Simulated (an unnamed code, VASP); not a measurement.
**BP in VASP and in the unnamed code**

Contents of INCAR:

```
SYSTEM = BP
ALGO = Normal
EDIFF = 1E-6
ENCUT = 500
GGA = PE
GGA_COMPAT = .FALSE.
ISIF = 2
ISMEAR = 0
LASPH = .TRUE.
LCHARG = .TRUE.
LELF = .TRUE.
LREAL = .FALSE.
LVHAR = .TRUE.
LWAVE = .FALSE.
NBANDS = 11
NELM = 120
PREC = Accurate
SIGMA = 0.01
```

KPOINTS

```
k-points
0
G
  5 5 5
  0 0 0
```

The input POSCAR:

```
BP
1.0
    0.0000000000      2.2690000000      2.2690000000
    2.2690000000      0.0000000000      2.2690000000
    2.2690000000      2.2690000000      0.0000000000
B P
1 1
Direct
    0.0082430435      0.0211040767     -0.0316873944
    0.2471231504      0.2426345703      0.2610590997
```

Input for the unnamed code:

```yaml
crystal:
  lattice:
    - [0.0, 2.269, 2.269]
    - [2.269, 0.0, 2.269]
    - [2.269, 2.269, 0.0]
  atoms:
    - { symbol: B, position: [0.008243043515820569, 0.021104076661309035, -0.03168739442167375] }
    - { symbol: P, position: [0.24712315042326063, 0.2426345702934541, 0.26105909974737596] }
basis:
  ecutwfc: 476.19925930478996
  xc_grid: 1
kpoints:
  mp_grid:
    grid: [5, 5, 5]
hamiltonian:
  xc: pbe
scf:
  max_iter: 60
  occupations:
    method: fixed
output:
  forces: true
```

Alike in both runs: task single point; functional PBE; k mesh 5 × 5 × 5; no spin polarisation.

|  | VASP | unnamed code |
| --- | --- | --- |
| version | VASP 6.6.1 | unnamed code |
| potentials or method | VASP PAW PBE potentials, release 64 (B, P), cutoff 500 eV | plane waves, PAW |
| occupations | gaussian, width 0.01 eV | fixed |
| valence electrons in the cell | 8 | 8 |

```tsv
	VASP	unnamed code	unnamed code less VASP
rms of the force components (eV/Å)	1.519	1.525	+0.0059
```

Atom by atom the forces differ by 0.006 eV/Å (rms over components).

The k mesh is coarse, so the values compare programs but aren't converged.
